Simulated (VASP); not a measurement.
A run of VASP 6.6.1 is set up as follows.

The input INCAR:

```
PREC = Accurate ; ENCUT = 520
EDIFF = 1E-6 ; ISMEAR = 0
SIGMA = 0.02 ; LREAL = False
LASPH = True ; NELM = 100
ALGO = Normal ; ISIF = 2
LWAVE = False ; LCHARG = False
GGA = PE ; NBANDS = 44
```

File KPOINTS:

```
regular mesh
0
Gamma
  6 6 6
```

The input POSCAR:

```
SiO2
1.0
   -4.5052549898      4.5052549898      2.6365112355
    4.5052549898     -4.5052549898      2.6365112355
    4.2554801124      4.7550298672     -2.4903409805
Si O
4 8
Direct
    0.1725279097      0.1874462417      0.3538964647
    0.8301639374      0.1839702963      0.0149101736
    0.1698360626      0.8160297037     -0.0149101736
    0.8274720903      0.8125537583      0.6461035353
    0.5000000000      0.5000000000      0.5000000000
    0.0000000000      0.5000000000      0.0000000000
    0.5000000000      0.0000000000      0.0000000000
    0.0000000000      0.0000000000      0.5000000000
    0.0017833668      0.2384047340      0.2364647481
    0.8168626635     -0.0032630609      0.8201519543
    0.1831373365      0.0032630609      0.1798480457
   -0.0017833668      0.7615952660      0.7635352519
```

Potentials or basis: VASP PAW PBE potentials, release 64 (Si, O).

Launch:

```console
$ cat potpaw_PBE.64/Si/POTCAR potpaw_PBE.64/O/POTCAR > POTCAR
$ mpirun -np 1 vasp_std > vasp.out
```

Problem. What does it give for the band gap on the k mesh?

Solution. 5.29 eV (least direct gap 5.31 eV).

Problem. Predict the pressure.

Solution. -1.5 GPa.

Problem. What does it give for the largest force?

Solution. 0.024 eV/Å.

Stress tensor (GPa, compression positive):
```
-0.25  0.00 -0.71
 0.00 -2.80 -0.81
-0.71 -0.81 -1.39
```

A k mesh can miss the band edges.

The PBE single point behind this (12 atoms in its input) took 30 min of wall time on one MPI rank of virtual AMD Turin. The host was shared with other jobs.
